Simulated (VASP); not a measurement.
# MnSi7C8 (F-43m) in VASP: single point with PBEsol+U

Aim: the single point of MnSi7C8 with PBEsol+U.

All numbers are computed with VASP 6.6.1; they aren't measurements. Logs are shortened: lines on timing, memory, paths and dates and some standing lists are left out, and cuts for length are marked.

### Step 1. The cell of the first run

The structure is cubic, space group F-43m (No. 216). Conventional cell: a = 8.716 Å, b = 8.716 Å, c = 8.716 Å, α = 90.00°, β = 90.00°, γ = 90.00°. Within 2.6 Å of Mn (site symmetry -43m) lie 4 C at 1.97 Å. Si (site symmetry 2mm) has 4 C at 1.87 to 1.88 Å within 2.5 Å. Si (site symmetry -43m) has 4 C at 1.89 Å within 2.5 Å. C (site symmetry 3m) has 3 Si at 1.87 Å and 1 Mn at 1.97 Å within 2.5 Å. Within 2.5 Å of C (site symmetry 3m) lie 4 Si at 1.88 to 1.89 Å.

### Step 2. Single point, PBEsol+U, collinear spin, ferromagnetic start

File INCAR:

```
PREC     = Accurate       # precision mode
ENCUT    = 700            # plane-wave cutoff, eV
EDIFF    = 1E-6           # SCF threshold, eV
ISMEAR   = 0              # smearing method
SIGMA    = 0.05           # smearing width, eV
LREAL    = Auto         
LASPH    = True           # aspherical terms in the spheres
NELM     = 200            # most SCF steps
ALGO     = Normal         # electronic algorithm
ISIF     = 2              # what is computed and relaxed
LWAVE    = False          # write WAVECAR
LCHARG   = False          # write CHGCAR
ISPIN    = 2              # spin polarisation
MAGMOM   = 3 0 0 0 0 0 0 0 0 0 0 0 0 0 0 0 # initial moments
LORBIT   = 11             # projections on sites
LMAXMIX  = 4              # l up to which the mixer works
LDAU     = True           # DFT+U
LDAUTYPE = 2            
LDAUL    = 2 -1 -1        # shell
LDAUU    = 3.5 0 0        # U, eV
LDAUJ    = 0 0 0        
LDAUPRINT= 1            
GGA      = PS             # functional
NBANDS   = 56             # bands
GGA_COMPAT= False
```

File KPOINTS:

```
Automatic mesh
0
Gamma
  3 3 3
```

File POSCAR:

```
MnSi7C8
1.0
    0.0000000000      4.3580000000      4.3580000000
    4.3580000000      0.0000000000      4.3580000000
    4.3580000000      4.3580000000      0.0000000000
Mn Si C
1 7 8
Direct
    0.0000000000      0.0000000000      0.0000000000
   -0.0011722151     -0.0011722151      0.5011722151
   -0.0011722151      0.5011722151     -0.0011722151
   -0.0011722151      0.5011722151      0.5011722151
    0.5011722151     -0.0011722151     -0.0011722151
    0.5011722151     -0.0011722151      0.5011722151
    0.5011722151      0.5011722151     -0.0011722151
    0.5000000000      0.5000000000      0.5000000000
    0.1304116123      0.1304116123      0.1304116123
    0.1304116123      0.1304116123      0.6087651631
    0.1304116123      0.6087651631      0.1304116123
    0.1252462076      0.6249179308      0.6249179308
    0.6087651631      0.1304116123      0.1304116123
    0.6249179308      0.1252462076      0.6249179308
    0.6249179308      0.6249179308      0.1252462076
    0.6249179308      0.6249179308      0.6249179308
```

Potentials or basis: VASP PAW PBE potentials, release 64 (Mn_sv, Si, C).

Launch:

```console
> cat potpaw_PBE.64/Mn_sv/POTCAR potpaw_PBE.64/Si/POTCAR potpaw_PBE.64/C/POTCAR > POTCAR
> mpirun -np 1 vasp_std > vasp.out
```

OUTCAR:

```text
PREC = Accurate
   ENCUT = 700
   EDIFF = 1E-6
   ISMEAR = 0
   LREAL = Auto
   LASPH = True
   NELM = 200
   ISIF = 2
   ISPIN = 2
   LORBIT = 11
   GGA = PS

 ion  position               nearest neighbor table
   1  0.000  0.000  0.000-  10 1.97  11 1.97  13 1.97   9 1.97
   2  0.999  0.999  0.501-   9 1.87  10 1.87  12 1.88  14 1.88   3 3.07   4 3.07   5 3.07   6 3.07
                             8 3.08   8 3.08   5 3.10   4 3.10   6 3.10   3 3.10
   3  0.999  0.501  0.999-   9 1.87  11 1.87  12 1.88  15 1.88   2 3.07   4 3.07   5 3.07   7 3.07
                             8 3.08   8 3.08   7 3.10   5 3.10   4 3.10   2 3.10
   4  0.999  0.501  0.501-  10 1.87  11 1.87  16 1.88  12 1.88   2 3.07   3 3.07   6 3.07   7 3.07
                             8 3.08   8 3.08   6 3.10   7 3.10   3 3.10   2 3.10
   5  0.501  0.999  0.999-   9 1.87  13 1.87  14 1.88  15 1.88   2 3.07   3 3.07   6 3.07   7 3.07
                             8 3.08   8 3.08   6 3.10   7 3.10   3 3.10   2 3.10
   6  0.501  0.999  0.501-  10 1.87  13 1.87  16 1.88  14 1.88   2 3.07   4 3.07   5 3.07   7 3.07
                             8 3.08   8 3.08   7 3.10   5 3.10   4 3.10   2 3.10
   7  0.501  0.501  0.999-  11 1.87  13 1.87  16 1.88  15 1.88   3 3.07   4 3.07   5 3.07   6 3.07
                             8 3.08   8 3.08   6 3.10   5 3.10   4 3.10   3 3.10
   8  0.500  0.500  0.500-  12 1.89  14 1.89  15 1.89  16 1.89   6 3.08   7 3.08   4 3.08   3 3.08
                             5 3.08   7 3.08   2 3.08   5 3.08   6 3.08   2 3.08   3 3.08   4 3.08
   9  0.130  0.130  0.130-   2 1.87   3 1.87   5 1.87   1 1.97
  10  0.130  0.130  0.609-   4 1.87   6 1.87   2 1.87   1 1.97
  11  0.130  0.609  0.130-   4 1.87   7 1.87   3 1.87   1 1.97
  12  0.125  0.625  0.625-   2 1.88   3 1.88   4 1.88   8 1.89
  13  0.609  0.130  0.130-   6 1.87   7 1.87   5 1.87   1 1.97
  14  0.625  0.125  0.625-   2 1.88   5 1.88   6 1.88   8 1.89
  15  0.625  0.625  0.125-   3 1.88   5 1.88   7 1.88   8 1.89
  16  0.625  0.625  0.625-   4 1.88   6 1.88   7 1.88   8 1.89

  LATTYP: Found a face centered cubic cell.
 ALAT       =     8.7160000000

  Lattice vectors:

 A1 = (   0.0000000000,   4.3580000000,   4.3580000000)
 A2 = (   4.3580000000,   0.0000000000,   4.3580000000)
 A3 = (   4.3580000000,   4.3580000000,   0.0000000000)

Analysis of symmetry for initial positions (statically):
=====================================================================
 Subroutine PRICEL returns:
 Original cell was already a primitive cell.

 Routine SETGRP: Setting up the symmetry group for a
 face centered cubic supercell.

 Subroutine GETGRP returns: Found 24 space group operations
 (whereof 24 operations were pure point group operations)
 out of a pool of 48 trial point group operations.

The static configuration has the point symmetry T_d .

Analysis of symmetry for dynamics (positions and initial velocities):
=====================================================================
 Subroutine PRICEL returns:
 Original cell was already a primitive cell.

 Routine SETGRP: Setting up the symmetry group for a
 face centered cubic supercell.

 Subroutine GETGRP returns: Found 24 space group operations
 (whereof 24 operations were pure point group operations)
 out of a pool of 48 trial point group operations.

The dynamic configuration has the point symmetry T_d .

Analysis of structural, dynamic, and magnetic symmetry:
=====================================================================
 Subroutine PRICEL returns:
 Original cell was already a primitive cell.

 Routine SETGRP: Setting up the symmetry group for a
 face centered cubic supercell.

 Subroutine GETGRP returns: Found 24 space group operations
 (whereof 24 operations were pure point group operations)
 out of a pool of 48 trial point group operations.

The overall configuration has the point symmetry T_d .

 Subroutine INISYM returns: Found 24 space group operations
 (whereof 24 operations are pure point group operations),
 and found     1 'primitive' translations

----------------------------------------------------------------------------------------

                                     Primitive cell
[... 137 lines left out ...]
 maximum number of plane-waves:      6975
 NGX is ok and might be reduce to    54

atom =   1  type =  1  l = 2

 onsite density matrix

spin component  1

  0.7386 -0.0000  0.0000 -0.0000 -0.0000
 -0.0000  0.7386  0.0000  0.0000  0.0000
  0.0000  0.0000  0.8907 -0.0000  0.0000
 -0.0000  0.0000 -0.0000  0.7386  0.0000
 -0.0000  0.0000  0.0000  0.0000  0.8907

spin component  2

  0.2062  0.0000 -0.0000  0.0000  0.0000
  0.0000  0.2062 -0.0000 -0.0000 -0.0000
 -0.0000 -0.0000  0.0429  0.0000  0.0000
  0.0000 -0.0000  0.0000  0.2062 -0.0000
  0.0000 -0.0000  0.0000 -0.0000  0.0429

 occupancies and eigenvectors

  o =  0.0429  v =  0.0000  0.0000  0.0000  0.0000  0.0000 -0.0000  0.0000 -0.0110  0.0000  0.9999      0.0000  0.0000  0.0000  0.0000  0.0000  0.0000  0.0000  0.0000  0.0000  0.0000
  o =  0.0429  v =  0.0000  0.0000  0.0000  0.0000  0.0000  0.0000  0.0000  0.9999  0.0000  0.0110      0.0000  0.0000  0.0000  0.0000  0.0000  0.0000  0.0000  0.0000  0.0000  0.0000
  o =  0.2062  v =  0.0000  0.0000  0.0000  0.0000  0.0000 -0.0096 -0.0595 -0.0000  0.9982 -0.0000      0.0000  0.0000  0.0000  0.0000  0.0000  0.0000  0.0000  0.0000  0.0000  0.0000
  o =  0.2062  v =  0.0000  0.0000  0.0000  0.0000  0.0000 -0.0054  0.9982 -0.0000  0.0594 -0.0000      0.0000  0.0000  0.0000  0.0000  0.0000  0.0000  0.0000  0.0000  0.0000  0.0000
  o =  0.2062  v =  0.0000  0.0000  0.0000  0.0000  0.0000  0.9999  0.0048 -0.0000  0.0099 -0.0000      0.0000  0.0000  0.0000  0.0000  0.0000  0.0000  0.0000  0.0000  0.0000  0.0000
  o =  0.7386  v =  1.0000  0.0000  0.0000  0.0000  0.0000  0.0000  0.0000  0.0000  0.0000  0.0000      0.0000  0.0000  0.0000  0.0000  0.0000  0.0000  0.0000  0.0000  0.0000  0.0000
  o =  0.7386  v =  0.0000 -0.8195  0.0000  0.5731 -0.0000  0.0000  0.0000  0.0000  0.0000  0.0000      0.0000  0.0000  0.0000  0.0000  0.0000  0.0000  0.0000  0.0000  0.0000  0.0000
  o =  0.7386  v =  0.0000 -0.5731  0.0000 -0.8195  0.0000  0.0000  0.0000  0.0000  0.0000  0.0000      0.0000  0.0000  0.0000  0.0000  0.0000  0.0000  0.0000  0.0000  0.0000  0.0000
  o =  0.8907  v =  0.0000  0.0000  1.0000 -0.0000 -0.0004  0.0000  0.0000  0.0000  0.0000  0.0000      0.0000  0.0000  0.0000  0.0000  0.0000  0.0000  0.0000  0.0000  0.0000  0.0000
  o =  0.8907  v =  0.0000  0.0000  0.0004  0.0000  1.0000  0.0000  0.0000  0.0000  0.0000  0.0000      0.0000  0.0000  0.0000  0.0000  0.0000  0.0000  0.0000  0.0000  0.0000  0.0000

 number of electron      75.0000002 magnetization       2.9999151

 Free energy of the ion-electron system (eV)
  ---------------------------------------------------
  ext. energy  EPLUGINS =         0.00000000
  ---------------------------------------------------
  free energy    TOTEN  =      -125.65656330 eV

  energy without entropy =     -125.65413959  energy(sigma->0) =     -125.65535145

 E-fermi :   8.7475     XC(G=0): -11.6204

 val. band max:        8.6282590282   @ k =   0.3333   0.3333   0.0000
 cond. band min:       8.7963760822   @ k =  -0.3333   0.3333   0.0000
 fundamental gap:      0.1681170540
 Fermi energy:         8.7475226426

 spin component 1

 k-point     1 :       0.0000    0.0000    0.0000
  band No.  band energies     occupation
      1     -72.0631      1.00000
      2     -40.9385      1.00000
      3     -40.9385      1.00000
      4     -40.9385      1.00000
      5      -7.1234      1.00000
      6      -3.6888      1.00000
[... 197 lines left out ...]
     48      14.0517      0.00000
     49      15.6200      0.00000
 Fermi energy:         8.7475226426

 spin component 2

 k-point     1 :       0.0000    0.0000    0.0000
  band No.  band energies     occupation
      1     -68.3676      1.00000
      2     -37.3164      1.00000
      3     -37.3164      1.00000
      4     -37.3164      1.00000
      5      -7.1386      1.00000
      6      -3.7131      1.00000
[... 197 lines left out ...]
     48      14.4119      0.00000
     49      15.6478      0.00000
 [bands above 49 left out]

------------------------ aborting loop because EDIFF is reached ----------------------------------------

  FORCE on cell =-STRESS in cart. coord.  units (eV):
  Direction    XX          YY          ZZ          XY          YZ          ZX
  --------------------------------------------------------------------------------------
  -------------------------------------------------------------------------------------
  Total        4.3886736      4.3886736      4.3886736      0.0000000      0.0000000      0.0000000
  in kB       42.4768391     42.4768391     42.4768391      0.0000000      0.0000000      0.0000000
  external PRESSURE =      42.4768391 kB  Pullay stress =       0.0000000 kB

 VOLUME and BASIS-vectors are now :
 -----------------------------------------------------------------------------
  energy-cutoff  :      700.00
  volume of cell :      165.54
      direct lattice vectors                 reciprocal lattice vectors
     0.000000000  4.358000000  4.358000000    -0.114731528  0.114731528  0.114731528
     4.358000000  0.000000000  4.358000000     0.114731528 -0.114731528  0.114731528
     4.358000000  4.358000000  0.000000000     0.114731528  0.114731528 -0.114731528

 POSITION                                       TOTAL-FORCE (eV/Angst)
 -----------------------------------------------------------------------------------
      0.00000      0.00000      0.00000         0.000000      0.000000      0.000000
      6.53700      6.53700      8.70578         0.000000      0.000000     -0.006568
      6.53700      8.70578      6.53700         0.000000     -0.006568      0.000000
      4.36822      6.53700      6.53700         0.006568      0.000000      0.000000
      8.70578      6.53700      6.53700        -0.006568      0.000000      0.000000
      6.53700      4.36822      6.53700         0.000000      0.006568      0.000000
[... 8 lines left out ...]
      3.26922      3.26922      5.44678        -0.000606     -0.000606      0.000606
      5.44678      5.44678      5.44678         0.000606      0.000606      0.000606
 -----------------------------------------------------------------------------------
    total drift:                               -0.000000     -0.000000     -0.000000

  FREE ENERGIE OF THE ION-ELECTRON SYSTEM (eV)
  ---------------------------------------------------
  free  energy   TOTEN  =      -125.6565633003 eV

  energy  without entropy=     -125.6541395902  energy(sigma->0) =     -125.65535145

 total charge

# of ion       s       p       d       tot
------------------------------------------
    1        2.252   6.070   4.673  12.995
    2        0.709   0.983   0.000   1.692
    3        0.709   0.983   0.000   1.692
    4        0.709   0.983   0.000   1.692
    5        0.709   0.983   0.000   1.692
    6        0.709   0.983   0.000   1.692
[... 8 lines left out ...]
   15        0.832   1.705   0.000   2.537
   16        0.832   1.705   0.000   2.537
--------------------------------------------------
tot         13.962  26.395   4.673  45.030

 magnetization (x)

# of ion       s       p       d       tot
------------------------------------------
    1        0.023   0.003   3.281   3.307
    2        0.006   0.010   0.000   0.017
    3        0.006   0.010   0.000   0.017
    4        0.006   0.010   0.000   0.017
    5        0.006   0.010   0.000   0.017
    6        0.006   0.010   0.000   0.017
[... 8 lines left out ...]
   15       -0.000  -0.002   0.000  -0.002
   16       -0.000  -0.002   0.000  -0.002
--------------------------------------------------
tot          0.042  -0.396   3.281   2.927
```

Wall time 6.3 min (1 thread of Intel Xeon Platinum 8488C (Sapphire Rapids), shared host); peak memory 0.53 GiB.

Results:

```
Free energy                                           : -125.6566 eV
Pressure                                              : 4.2 GPa
Largest force                                         : 0.196 eV/Å
Band gap on the k mesh                                : zero (filled and empty bands overlap)
Net moment                                            : 3.00 μB per cell
Site moments                                          : Mn +3.31; Si +0.02, +0.00 (each value once); C -0.12, -0.00 (each value once) μB
Valence electrons inside the program's atomic spheres : Mn 12.99; Si 1.69, 1.68 (each value once); C 2.51, 2.54 (each value once)
```

Forces in eV/Å, atoms in the order of the input:
```
Mn   0.000  0.000  0.000
Si   0.000  0.000 -0.007
Si   0.000 -0.007  0.000
Si   0.007  0.000  0.000
Si  -0.007  0.000  0.000
Si   0.000  0.007  0.000
Si   0.000  0.000  0.007
Si   0.000  0.000  0.000
C   -0.113 -0.113 -0.113
C    0.113  0.113 -0.113
C    0.113 -0.113  0.113
C    0.001 -0.001 -0.001
C   -0.113  0.113  0.113
C   -0.001  0.001 -0.001
C   -0.001 -0.001  0.001
C    0.001  0.001  0.001
```

Eigenvalues of the final occupation matrices:
```csv
site,spin,trace,eigenvalues
site 1 d,1,4.00,0.74 0.74 0.74 0.89 0.89
site 1 d,2,0.70,0.04 0.04 0.21 0.21 0.21
```

Caveat: the k points lie up to 0.42 Å⁻¹ apart, too coarse for converged energies and pressures of a metal; the PAW data sets were made with another functional, which shifts forces and pressure a little; the U is typed as a test and isn't derived for this compound. The state reached can hang on the start; a lower one may exist.

The gap in the log of VASP goes by the Fermi energy; the results here count the filled bands.